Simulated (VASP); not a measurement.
# Co (Im-3m) in VASP: a series of runs

The runs below take Co through single point, with PBE.

Program: VASP 6.6.1. These are calculated values, not measurements. Logs are shortened: lines on timing, memory, paths and dates and some standing lists are left out, and cuts for length are marked.

## Step 1: The cell of the first run

It takes space group Im-3m (No. 229, cubic). The conventional cell has a = 2.805 Å, b = 2.805 Å, c = 2.805 Å, α = 90.00°, β = 90.00°, γ = 90.00°. Within 3.2 Å of Co (site symmetry m-3m) lie 14 Co at 2.43 to 2.80 Å.

## Step 2: Single point, PBE

Contents of INCAR:

```
PREC = Accurate ; ENCUT = 520
EDIFF = 1E-6 ; ISMEAR = -1
SIGMA = 0.05 ; LREAL = False
LASPH = True ; NELM = 80
ALGO = Normal ; ISIF = 2
LWAVE = False ; LCHARG = False
GGA = PE ; NBANDS = 16
```

Contents of KPOINTS:

```
Automatic mesh
0
Gamma
  12 12 12
```

Contents of POSCAR:

```
Co
1.0
    2.8046400000      0.0000000000      0.0000000000
    0.0000000000      2.8046400000      0.0000000000
    0.0000000000      0.0000000000      2.8046400000
Co
2
Direct
    0.0000000000      0.0000000000      0.0000000000
    0.5000000000      0.5000000000      0.5000000000
```

Potentials or basis: VASP PAW PBE potentials, release 64 (Co).

On the command line:

```console
$ cat potpaw_PBE.64/Co/POTCAR > POTCAR
$ mpirun -np 1 vasp_std > vasp.out
```

OUTCAR:

```text
PREC = Accurate
   ENCUT = 520
   EDIFF = 1E-6
   ISMEAR = -1
   LREAL = False
   LASPH = True
   NELM = 80
   ISIF = 2
   GGA = PE

 ion  position               nearest neighbor table
   1  0.000  0.000  0.000-   2 2.43   2 2.43   2 2.43   2 2.43   2 2.43   2 2.43   2 2.43   2 2.43

   2  0.500  0.500  0.500-   1 2.43   1 2.43   1 2.43   1 2.43   1 2.43   1 2.43   1 2.43   1 2.43

  LATTYP: Found a simple cubic cell.
 ALAT       =     2.8046400000

  Lattice vectors:

 A1 = (   2.8046400000,   0.0000000000,   0.0000000000)
 A2 = (   0.0000000000,   2.8046400000,   0.0000000000)
 A3 = (   0.0000000000,   0.0000000000,   2.8046400000)

Analysis of symmetry for initial positions (statically):
=====================================================================
 Subroutine PRICEL returns following result:

  LATTYP: Found a body centered cubic cell.
 ALAT       =     2.8046400000

  Lattice vectors:

 A1 = (   1.4023200000,   1.4023200000,  -1.4023200000)
 A2 = (  -1.4023200000,   1.4023200000,   1.4023200000)
 A3 = (   1.4023200000,  -1.4023200000,   1.4023200000)

   2 primitive cells build up your supercell.

 Routine SETGRP: Setting up the symmetry group for a
 simple cubic supercell.

 Subroutine GETGRP returns: Found 48 space group operations
 (whereof 48 operations were pure point group operations)
 out of a pool of 48 trial point group operations.

The static configuration has the point symmetry O_h .

Analysis of symmetry for dynamics (positions and initial velocities):
=====================================================================
 Subroutine PRICEL returns following result:

  LATTYP: Found a body centered cubic cell.
 ALAT       =     2.8046400000

  Lattice vectors:

 A1 = (   1.4023200000,   1.4023200000,  -1.4023200000)
 A2 = (  -1.4023200000,   1.4023200000,   1.4023200000)
 A3 = (   1.4023200000,  -1.4023200000,   1.4023200000)

   2 primitive cells build up your supercell.

 Routine SETGRP: Setting up the symmetry group for a
 simple cubic supercell.

 Subroutine GETGRP returns: Found 48 space group operations
 (whereof 48 operations were pure point group operations)
 out of a pool of 48 trial point group operations.

The dynamic configuration has the point symmetry O_h .

 Subroutine INISYM returns: Found 48 space group operations
 (whereof 48 operations are pure point group operations),
 and found     2 'primitive' translations

----------------------------------------------------------------------------------------

                                     Primitive cell

  volume of cell :      11.0307

  direct lattice vectors                    reciprocal lattice vectors
     1.402320000  1.402320000 -1.402320000     0.356552000  0.356552000  0.000000000
    -1.402320000  1.402320000  1.402320000    -0.000000000  0.356552000  0.356552000
     1.402320000 -1.402320000  1.402320000     0.356552000  0.000000000  0.356552000

  length of vectors
     2.428889488  2.428889488  2.428889488     0.504240673  0.504240673  0.504240673

  position of ions in fractional coordinates (direct lattice)
     0.000000000  0.000000000  0.000000000

  ion indices of the primitive-cell ions
   primitive index   ion index
                 1           1

----------------------------------------------------------------------------------------

 KPOINTS: Automatic mesh

Automatic generation of k-mesh.
 Grid dimensions read from file:
 generate k-points for:   12   12   12

 Generating k-lattice:

  Cartesian coordinates                     Fractional coordinates (reciprocal lattice)
     0.029712667  0.000000000  0.000000000     0.083333333  0.000000000  0.000000000
     0.000000000  0.029712667  0.000000000     0.000000000  0.083333333  0.000000000
     0.000000000  0.000000000  0.029712667     0.000000000  0.000000000  0.083333333

  Length of vectors
     0.029712667  0.029712667  0.029712667

  Shift w.r.t. Gamma in fractional coordinates (k-lattice)
     0.000000000  0.000000000  0.000000000

 Subroutine IBZKPT returns following result:
 ===========================================

 Found     84 irreducible k-points:

 Following reciprocal coordinates:
            Coordinates               Weight
  0.000000  0.000000  0.000000      1.000000
  0.083333  0.000000  0.000000      6.000000
  0.166667  0.000000  0.000000      6.000000
  0.250000  0.000000  0.000000      6.000000
  0.333333  0.000000  0.000000      6.000000
  0.416667  0.000000  0.000000      6.000000
[... 16 lines left out ...]
  0.333333  0.333333  0.000000     12.000000
  0.416667  0.333333  0.000000     24.000000
 [... further k-points ...]
   k-points           NKPTS =     84   k-points in BZ     NKDIM =     84   number of bands    NBANDS=     16
   number of dos      NEDOS =    301   number of ions     NIONS =      2
   total plane-waves  NPLWV =  13824
   dimension x,y,z NGX =    24 NGY =   24 NGZ =   24
   dimension x,y,z NGXF=    48 NGYF=   48 NGZF=   48
   ions per type =               2
   NGX,Y,Z   is equivalent  to a cutoff of  14.23, 14.23, 14.23 a.u.
   NGXF,Y,Z  is equivalent  to a cutoff of  28.45, 28.45, 28.45 a.u.
 SYSTEM =  unknown system
   PREC   = accura    normal or accurate (medium, high low for compatibility)
   ISTART =      0    job   : 0-new  1-cont  2-samecut
   ICHARG =      2    charge: 1-file 2-atom 10-const
   ISPIN  =      1    spin polarized calculation?
   LNONCOLLINEAR =      F non collinear calculations
   LSORBIT =      F    spin-orbit coupling
   LASPH  =      T    aspherical Exc in radial PAW
   ENCUT  =  520.0 eV  38.22 Ry    6.18 a.u.   5.21  5.21  5.21*2*pi/ulx,y,z
   NELM   =     80;   NELMIN=  2; NELMDL= -5     # of ELM steps
   EDIFF  = 0.1E-05   stopping-criterion for ELM
   LREAL  =      F    real-space projection
   EDIFFG = 0.1E-04   stopping-criterion for IOM
   NSW    =      0    number of steps for IOM
   IBRION =     -1    ionic relax: 0-MD 1-quasi-New 2-CG
   NFREE  =      0    steps in history (QN), initial steepest desc. (CG)
   ISIF   =      2    stress and relaxation
   ISYM   =      2    0-nonsym 1-usesym 2-fastsym
   POTIM  = 0.5000    time-step for ionic-motion
   TEBEG  =    0.0;   TEEND  =   0.0 temperature during run
   PSTRESS=    0.0 pullay stress
   NELECT =      18.0000    total number of electrons
   NUPDOWN=      -1.0000    fix difference up-down
   EMIN   =  10.00;   EMAX   =-10.00  energy-range for DOS
   EFERMI =   0.00;   METHOD = LEGACY
   ISMEAR =    -1;   SIGMA  =   0.05  broadening in eV -4-tet -1-fermi 0-gaus
   EFERMI_NEDOS =   21; number of points for ismear=-14 and -15
   IALGO  =     38    algorithm
   IMIX   =      4    mixing-type and parameters
     AMIX     =   0.40;   BMIX     =  1.00
     AMIX_MAG =   1.60;   BMIX_MAG =  1.00
  volume/ion in A,a.u.               =      11.03        74.44
  Fermi-wavevector in a.u.,A,eV,Ry     =   1.529755  2.890818 31.839678  2.340150
  Thomas-Fermi vector in A             =   2.637332
   LORBIT       =      0    0 simple, 1 ext, 2 COOP (PROOUT), +10 PAW based schemes
   GGA     = PE    functional components
   LHFCALC =     F    Hartree Fock is set to
   AEXX    =    0.0000 exact exchange contribution
   IVDW    =     0    specifies the selected vdW correction
   LEPSILON=     F    determine dielectric tensor
   LRPA    =     F    only Hartree local field effects (RPA)
 non-spin polarized calculation
  energy-cutoff  :      520.00
  volume of cell :       22.06
 maximum number of plane-waves:       624
 NGX is ok and might be reduce to    24
   NGX = 11   NGY = 11   NGZ = 11

 number of electron      17.9999994 magnetization

 Free energy of the ion-electron system (eV)
  ---------------------------------------------------
  ext. energy  EPLUGINS =         0.00000000
  ---------------------------------------------------
  free energy    TOTEN  =       -13.19400691 eV

  energy without entropy =      -13.12202114  energy(sigma->0) =      -13.15801403

 E-fermi :   9.8149     XC(G=0): -13.3173

 val. band max:        9.8102327926   @ k =   0.4167   0.3333   0.0833
 cond. band min:       9.8171536345   @ k =   0.2500   0.2500   0.2500
 fundamental gap:      0.0069208419
 Fermi energy:         9.8148812260

 k-point     1 :       0.0000    0.0000    0.0000
  band No.  band energies     occupation
      1       1.2077      2.00000
      2       5.8196      2.00000
      3       5.8196      2.00000
      4       8.1172      2.00000
      5       8.1172      2.00000
      6       8.1172      2.00000
[... 8 lines left out ...]
     15      25.8281      0.00000
     16      25.8281      0.00000

 k-point     2 :       0.0833    0.0000    0.0000
  band No.  band energies     occupation
      1       1.3524      2.00000
      2       5.8723      2.00000
      3       5.8816      2.00000
      4       8.1150      2.00000
      5       8.1150      2.00000
      6       8.1548      2.00000
[... 8 lines left out ...]
     15      25.8717      0.00000
     16      26.5541      0.00000

 k-point     3 :       0.1667    0.0000    0.0000
  band No.  band energies     occupation
      1       1.7793      2.00000
      2       6.0090      2.00000
      3       6.0642      2.00000
      4       8.1143      2.00000
      5       8.1143      2.00000
      6       8.2655      2.00000
[... 8 lines left out ...]
     15      26.0067      0.00000
     16      27.5220      0.00000

 k-point     4 :       0.2500    0.0000    0.0000
  band No.  band energies     occupation
      1       2.4644      2.00000
      2       6.1624      2.00000
      3       6.3567      2.00000
      4       8.1319      2.00000
      5       8.1319      2.00000
      6       8.4423      2.00000
[... 8 lines left out ...]
     15      26.2447      0.00000
     16      28.0761      0.00000
[... 324 lines left out ...]
 k-point    22 :       0.5000    0.2500    0.0000
  band No.  band energies     occupation
      1       5.5772      2.00000
      2       5.5772      2.00000
      3       7.5690      2.00000
      4       7.5690      2.00000
      5       7.8496      2.00000
      6       7.8496      2.00000
[... 8 lines left out ...]
     15      28.1831      0.00000
     16      28.1831      0.00000

 k-point    23 :       0.3333    0.3333    0.0000
  band No.  band energies     occupation
      1       4.7770      2.00000
      2       6.0554      2.00000
      3       7.3152      2.00000
      4       7.6608      2.00000
      5       7.7190      2.00000
      6       8.2196      2.00000
[... 8 lines left out ...]
     15      26.0764      0.00000
     16      27.8608      0.00000

 k-point    24 :       0.4167    0.3333    0.0000
  band No.  band energies     occupation
      1       5.2110      2.00000
      2       5.8174      2.00000
      3       7.2514      2.00000
      4       7.4544      2.00000
      5       8.1071      2.00000
      6       8.5173      2.00000
[... 8 lines left out ...]
     15      27.4158      0.00000
     16      28.1991      0.00000

 [... further k-points ...]
[... 5 lines left out ...]
  --------------------------------------------------------------------------------------
  -------------------------------------------------------------------------------------
  Total       -1.3683111     -1.3683111     -1.3683111     -0.0000000      0.0000000     -0.0000000
  in kB      -99.3720100    -99.3720100    -99.3720100     -0.0000000      0.0000000     -0.0000000
  external PRESSURE =     -99.3720100 kB  Pullay stress =       0.0000000 kB

 VOLUME and BASIS-vectors are now :
 -----------------------------------------------------------------------------
  energy-cutoff  :      520.00
  volume of cell :       22.06
      direct lattice vectors                 reciprocal lattice vectors
     2.804640000  0.000000000  0.000000000     0.356552000  0.000000000  0.000000000
     0.000000000  2.804640000  0.000000000     0.000000000  0.356552000  0.000000000
     0.000000000  0.000000000  2.804640000     0.000000000  0.000000000  0.356552000

 POSITION                                       TOTAL-FORCE (eV/Angst)
 -----------------------------------------------------------------------------------
      0.00000      0.00000      0.00000         0.000000      0.000000      0.000000
      1.40232      1.40232      1.40232        -0.000000     -0.000000     -0.000000
 -----------------------------------------------------------------------------------
    total drift:                                0.000000      0.000000     -0.000000

  FREE ENERGIE OF THE ION-ELECTRON SYSTEM (eV)
  ---------------------------------------------------
  free  energy   TOTEN  =       -13.1940069145 eV

  energy  without entropy=      -13.1220211360  energy(sigma->0) =      -13.15801403
```

Wall time 35 s (1 thread of Intel Xeon 8259CL, shared host); peak memory 0.15 GiB.

Results:

* Free energy: -13.1940 eV
* Pressure: -9.9 GPa
* Band gap on the k mesh: zero (band 9 reaches 10.58 eV, above the bottom of band 10 at 9.24 eV)

Levels at points of the mesh, in eV from the Fermi level:
```tsv
k point	band 6	band 7	band 8	band 9	band 10	band 11	band 12	band 13
(0.00, 0.00, 0.00)	-1.70	-0.24	-0.24	0.60	0.60	0.60	10.02	10.02
(0.50, 0.00, 0.00)	-1.30	-1.30	-1.30	-0.57	-0.57	0.78	0.78	17.26
(0.50, 0.50, 0.00)	-0.28	-0.06	-0.06	0.46	0.46	0.85	0.85	7.37
(0.50, 0.50, 0.50)	-2.73	-0.02	-0.02	-0.02	-0.02	8.72	8.72	8.72
```

Caveat: the run has no spin polarisation. Spin polarisation is off, so any magnetic state and its effect on volume and gap are missing.

(Part 1 of 2 ends here.)
